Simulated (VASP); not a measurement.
# Mg2Si (Fm-3m) in VASP: elastic constants with r2SCAN

Aim: the elastic constants of Mg2Si with r2SCAN.

Everything below comes from runs of VASP 6.6.1. Logs are shortened: lines on timing, memory, paths and dates and some standing lists are left out, and cuts for length are marked.

### Step 1. The cell of the first run

The structure is cubic, space group Fm-3m (No. 225). Conventional cell: a = 6.338 Å, b = 6.338 Å, c = 6.338 Å, α = 90.00°, β = 90.00°, γ = 90.00°. Mg (site symmetry -43m) has 4 Si at 2.74 Å and 6 Mg at 3.17 Å within 3.6 Å. Within 3.6 Å of Si (site symmetry m-3m) lie 8 Mg at 2.74 Å.

### Step 2. Elastic constants, r2SCAN

Contents of INCAR:

```
ALGO = Normal ; EDIFF = 1E-8
ENCUT = 660 ; GGA_COMPAT = False
IBRION = 6 ; ISIF = 3
ISMEAR = 0 ; LASPH = True
LCHARG = True ; LMIXTAU = True
LREAL = False ; LWAVE = False
METAGGA = R2SCAN ; NELM = 120
NFREE = 2 ; NSW = 1
POTIM = 0.015 ; PREC = Accurate
SIGMA = 0.01
```

Contents of KPOINTS:

```
k-points
0
Gamma
  6 6 6
```

Contents of POSCAR:

```
Mg2Si
1.0
    0.0000000000      3.1692463964      3.1692463964
    3.1692463964      0.0000000000      3.1692463964
    3.1692463964      3.1692463964      0.0000000000
Mg Si
2 1
Direct
    0.2500000000      0.2500000000      0.2500000000
    0.7500000000      0.7500000000      0.7500000000
    0.0000000000      0.0000000000      0.0000000000
```

Potentials or basis: VASP PAW PBE potentials, release 64 (Mg, Si).

The run is started by

```sh
> cat potpaw_PBE.64/Mg/POTCAR potpaw_PBE.64/Si/POTCAR > POTCAR
> mpirun -np 1 vasp_std > vasp.out
```

OUTCAR:

```text
EDIFF = 1E-8
   ENCUT = 660
   IBRION = 6
   ISIF = 3
   ISMEAR = 0
   LASPH = True
   LREAL = False
   METAGGA = R2SCAN
   NELM = 120
   NFREE = 2
   NSW = 1
   POTIM = 0.015
   PREC = Accurate

 ion  position               nearest neighbor table
   1  0.250  0.250  0.250-   3 2.74   3 2.74   3 2.74   3 2.74   2 3.17   2 3.17   2 3.17   2 3.17
                             2 3.17   2 3.17
   2  0.750  0.750  0.750-   3 2.74   3 2.74   3 2.74   3 2.74   1 3.17   1 3.17   1 3.17   1 3.17
                             1 3.17   1 3.17
   3  0.000  0.000  0.000-   2 2.74   2 2.74   2 2.74   1 2.74   2 2.74   1 2.74   1 2.74   1 2.74

  LATTYP: Found a face centered cubic cell.
 ALAT       =     6.3384927928

  Lattice vectors:

 A1 = (   0.0000000000,   3.1692463964,   3.1692463964)
 A2 = (   3.1692463964,   0.0000000000,   3.1692463964)
 A3 = (   3.1692463964,   3.1692463964,   0.0000000000)

Analysis of symmetry for initial positions (statically):
=====================================================================
 Subroutine PRICEL returns:
 Original cell was already a primitive cell.

 Routine SETGRP: Setting up the symmetry group for a
 face centered cubic supercell.

 Subroutine GETGRP returns: Found 48 space group operations
 (whereof 48 operations were pure point group operations)
 out of a pool of 48 trial point group operations.

The static configuration has the point symmetry O_h .

Analysis of symmetry for dynamics (positions and initial velocities):
=====================================================================
 Subroutine PRICEL returns:
 Original cell was already a primitive cell.

 Routine SETGRP: Setting up the symmetry group for a
 face centered cubic supercell.

 Subroutine GETGRP returns: Found 48 space group operations
 (whereof 48 operations were pure point group operations)
 out of a pool of 48 trial point group operations.

The dynamic configuration has the point symmetry O_h .

 Subroutine INISYM returns: Found 48 space group operations
 (whereof 48 operations are pure point group operations),
 and found     1 'primitive' translations

----------------------------------------------------------------------------------------

                                     Primitive cell

  volume of cell :      63.6646

  direct lattice vectors                    reciprocal lattice vectors
     0.000000000  3.169246396  3.169246396    -0.157766212  0.157766212  0.157766212
     3.169246396  0.000000000  3.169246396     0.157766212 -0.157766212  0.157766212
     3.169246396  3.169246396  0.000000000     0.157766212  0.157766212 -0.157766212

  length of vectors
     4.481991236  4.481991236  4.481991236     0.273259096  0.273259096  0.273259096

  position of ions in fractional coordinates (direct lattice)
     0.250000000  0.250000000  0.250000000
     0.750000000  0.750000000  0.750000000
     0.000000000  0.000000000  0.000000000

  ion indices of the primitive-cell ions
   primitive index   ion index
                 1           1
                 2           2
                 3           3

----------------------------------------------------------------------------------------

 KPOINTS: k-points

Automatic generation of k-mesh.
 Grid dimensions read from file:
 generate k-points for:    6    6    6

 Generating k-lattice:

  Cartesian coordinates                     Fractional coordinates (reciprocal lattice)
    -0.026294369  0.026294369  0.026294369     0.166666667  0.000000000  0.000000000
     0.026294369 -0.026294369  0.026294369     0.000000000  0.166666667  0.000000000
     0.026294369  0.026294369 -0.026294369     0.000000000  0.000000000  0.166666667

  Length of vectors
     0.045543183  0.045543183  0.045543183

  Shift w.r.t. Gamma in fractional coordinates (k-lattice)
     0.000000000  0.000000000  0.000000000

 Subroutine IBZKPT returns following result:
 ===========================================

[... 57 lines left out ...]
     AMIX     =   0.40;   BMIX     =  1.00
     AMIX_MAG =   1.60;   BMIX_MAG =  1.00
  volume/ion in A,a.u.               =      21.22       143.21
  Fermi-wavevector in a.u.,A,eV,Ry     =   0.819984  1.549545  9.148205  0.672374
  Thomas-Fermi vector in A             =   1.930886
   LORBIT       =      0    0 simple, 1 ext, 2 COOP (PROOUT), +10 PAW based schemes
   METAGGA = R2SCAN    functional components
   LHFCALC =     F    Hartree Fock is set to
   AEXX    =    0.0000 exact exchange contribution
   IVDW    =     0    specifies the selected vdW correction
   LEPSILON=     F    determine dielectric tensor
   LRPA    =     F    only Hartree local field effects (RPA)
 finite differences with symmetry
 non-spin polarized calculation
 Gauss-broadening in eV      SIGMA  =   0.01
  energy-cutoff  :      660.00
  volume of cell :       63.66
 maximum number of plane-waves:      2475
 NGX is ok and might be reduce to    40
   NGX = 19   NGY = 19   NGZ = 19

--------------------------------------- Ionic step        1  -------------------------------------------

 number of electron       8.0000000 magnetization

 Free energy of the ion-electron system (eV)
  ---------------------------------------------------
  ext. energy  EPLUGINS =         0.00000000
  ---------------------------------------------------
  free energy    TOTEN  =       -17.66941058 eV

  energy without entropy =      -17.66941058  energy(sigma->0) =      -17.66941058

------------------------ aborting loop because EDIFF is reached ----------------------------------------

  FORCE on cell =-STRESS in cart. coord.  units (eV):
  Direction    XX          YY          ZZ          XY          YZ          ZX
  --------------------------------------------------------------------------------------
  -------------------------------------------------------------------------------------
  Total       -0.1207897     -0.1207897     -0.1207897      0.0000000      0.0000000     -0.0000000
  in kB       -3.0397826     -3.0397826     -3.0397826      0.0000000      0.0000000     -0.0000000
  external PRESSURE =      -3.0397826 kB  Pullay stress =       0.0000000 kB
[... 92 lines left out ...]
  FREE ENERGIE OF THE ION-ELECTRON SYSTEM (eV)
  ---------------------------------------------------
  free  energy   TOTEN  =       -17.6654440104 eV

  energy  without entropy=      -17.6654440104  energy(sigma->0) =      -17.66544401

[... ionic steps 4 to 14 ...]

--------------------------------------- Ionic step       15  -------------------------------------------

 number of electron       8.0000000 magnetization

------------------------ aborting loop because EDIFF is reached ----------------------------------------
[... 69 lines left out ...]
--------------------------------------- Ionic step       17  -------------------------------------------

 number of electron       8.0000000 magnetization

 Free energy of the ion-electron system (eV)
  ---------------------------------------------------
  ext. energy  EPLUGINS =         0.00000000
  ---------------------------------------------------
  free energy    TOTEN  =       -17.66882037 eV

  energy without entropy =      -17.66882037  energy(sigma->0) =      -17.66882037

 E-fermi :   3.6193     XC(G=0):  -9.2044

 val. band max:        3.5638905042   @ k =   0.0000   0.0000   0.0000
 cond. band min:       4.0076322345   @ k =   0.5000   0.5000   0.0000
 fundamental gap:      0.4437417303
 Fermi energy:         3.6192537630

 k-point     1 :       0.0000    0.0000    0.0000
  band No.  band energies     occupation
      1      -5.9783      2.00000
      2       3.5634      2.00000
      3       3.5634      2.00000
      4       3.5639      2.00000
      5       6.0574      0.00000
      6       6.4014      0.00000
      7       6.4017      0.00000
      8       6.4017      0.00000
[... 243 lines left out ...]
 k-point    24 :       0.0000   -0.3333    0.3333
  band No.  band energies     occupation
      1      -4.0407      2.00000
      2      -0.3042      2.00000
      3      -0.2199      2.00000
      4       2.1058      2.00000
      5       4.8816      0.00000
      6       8.1454      0.00000
      7       9.1534      0.00000
      8       9.3830      0.00000

 [... further k-points ...]

------------------------ aborting loop because EDIFF is reached ----------------------------------------

  FORCE on cell =-STRESS in cart. coord.  units (eV):
  Direction    XX          YY          ZZ          XY          YZ          ZX
  --------------------------------------------------------------------------------------
  -------------------------------------------------------------------------------------
  Total       -0.1198539     -0.1187695     -0.1187695     -0.0000000      0.0000000      0.0000000
  in kB       -3.0162331     -2.9889429     -2.9889429     -0.0000000      0.0000000      0.0000000
  external PRESSURE =      -2.9980396 kB  Pullay stress =       0.0000000 kB
[... 18 lines left out ...]
  FREE ENERGIE OF THE ION-ELECTRON SYSTEM (eV)
  ---------------------------------------------------
  free  energy   TOTEN  =       -17.6688203684 eV

  energy  without entropy=      -17.6688203684  energy(sigma->0) =      -17.66882037

 INTERNAL STRAIN TENSORS FROM STRAINED CELLS
 ============================================

 INTERNAL STRAIN TENSOR FOR ION    1 for displacements in x,y,z  (eV/Angst):
          X           Y           Z          XY          YZ          ZX
  --------------------------------------------------------------------------------
  x     0.00000     0.00000     0.00000     0.00000    -1.40580    -0.00000
  y     0.00000    -0.00000    -0.00000     0.00000     0.00000    -1.40581
  z     0.00000     0.00000    -0.00000    -1.40580    -0.00000    -0.00000

 INTERNAL STRAIN TENSORS FROM DISPLACED ATOMS
 ============================================

 INTERNAL STRAIN TENSOR FOR ION    1 for displacements in x,y,z  (eV/Angst):
          X           Y           Z          XY          YZ          ZX
  --------------------------------------------------------------------------------
  x    -0.00000    -0.00000    -0.00000     0.00000    -1.40141     0.00000
  y    -0.00000    -0.00000    -0.00000     0.00000     0.00000    -1.40141
  z    -0.00000    -0.00000    -0.00000    -1.40141     0.00000     0.00000

 INTERNAL STRAIN TENSOR FOR ION    3 for displacements in x,y,z  (eV/Angst):
          X           Y           Z          XY          YZ          ZX
  --------------------------------------------------------------------------------
  x     0.00000     0.00000     0.00000     0.00000     0.00000     0.00000
  y     0.00000     0.00000     0.00000     0.00000     0.00000     0.00000
  z     0.00000     0.00000     0.00000     0.00000     0.00000     0.00000

 Eigenvectors and eigenvalues of the dynamical matrix
 ----------------------------------------------------

   1 f  =    8.487165 THz    53.326432 2PiTHz  283.101360 cm-1    35.100079 meV
             X         Y         Z           dx          dy          dz
      1.584623  1.584623  1.584623     0.323666   -0.280249    0.000000
      4.753870  4.753870  4.753870     0.323666   -0.280249   -0.000000
      0.000000  0.000000  0.000000    -0.601667    0.520959    0.000000
[... 43 lines left out ...]
   9 f/i=    0.003588 THz     0.022542 2PiTHz    0.119674 cm-1     0.014838 meV
             X         Y         Z           dx          dy          dz
      1.584623  1.584623  1.584623    -0.032350   -0.561831   -0.000000
      4.753870  4.753870  4.753870    -0.032350   -0.561831   -0.000000
      0.000000  0.000000  0.000000    -0.034806   -0.604472    0.000000

--------------------------------------------------------------------------------------------------------

 ELASTIC MODULI CONTR FROM IONIC RELAXATION (kBar)
 Direction    XX          YY          ZZ          XY          YZ          ZX
 --------------------------------------------------------------------------------
 XX          -0.0000     -0.0000     -0.0000     -0.0000     -0.0000     -0.0000
 YY          -0.0000     -0.0000     -0.0000     -0.0000     -0.0000     -0.0000
 ZZ          -0.0000     -0.0000     -0.0000     -0.0000     -0.0000     -0.0000
 XY          -0.0000     -0.0000     -0.0000    -15.8640      0.0000      0.0000
 YZ          -0.0000     -0.0000     -0.0000      0.0000    -15.8640      0.0000
 ZX          -0.0000     -0.0000     -0.0000      0.0000      0.0000    -15.8640
 --------------------------------------------------------------------------------

 TOTAL ELASTIC MODULI (kBar)
 Direction    XX          YY          ZZ          XY          YZ          ZX
 --------------------------------------------------------------------------------
 XX        1280.4394    234.6572    234.6572     -0.0000      0.0000      0.0000
 YY         234.6572   1280.4394    234.6572     -0.0000     -0.0000      0.0000
 ZZ         234.6572    234.6572   1280.4394      0.0000      0.0000     -0.0000
 XY          -0.0000     -0.0000      0.0000    501.6559      0.0000      0.0000
 YZ           0.0000     -0.0000      0.0000      0.0000    501.6559      0.0000
 ZX           0.0000      0.0000     -0.0000      0.0000      0.0000    501.6559
 --------------------------------------------------------------------------------
```

It took 20 min on 1 thread of Intel Xeon 6975P-C (Granite Rapids), shared host; peak memory 0.32 GiB.

What came out:

| Property | Result |
| --- | --- |
| Elastic constants C11, C12, C44 | 128, 23, 50 GPa |
| Voigt bulk modulus | 58 GPa |
| Highest phonon frequency at Γ | 283 cm⁻¹ |

Phonon frequencies in cm⁻¹ (negative: imaginary):
| q point | frequencies |
| --- | --- |
| (0.000, 0.000, 0.000) | 0 0 0 264 264 264 283 283 283 |

Elastic tensor in Voigt notation (GPa, in the Cartesian axes of the cell as first typed):
```
128  23  23   0   0   0
 23 128  23   0   0   0
 23  23 128   0   0   0
  0   0   0  50   0   0
  0   0   0   0  50   0
  0   0   0   0   0  50
```

Clamped-ion elastic tensor (GPa):
```
128  23  23   0   0   0
 23 128  23   0   0   0
 23  23 128   0   0   0
  0   0   0  52   0   0
  0   0   0   0  52   0
  0   0   0   0   0  52
```

Note on the elastic constants: the cell is under a tension of 0.30 GPa (a pressure of −0.30 GPa), the mean of the first three numbers on OUTCAR's first "in kB" line. VASP's IBRION = 6 tables leave the pressure out of the nine constants of the upper-left block (C11, C12, …, C33). This is a convention, and it matters only for a stressed cell: the moduli and the test of stability need the slopes of stress against strain, which include it. So 0.30 GPa was taken from those nine, and the others, such as C44, are unchanged. The table in the OUTCAR excerpt is as VASP printed it.

Caveat: the PAW data sets were made with another functional, which shifts forces and pressure a little.
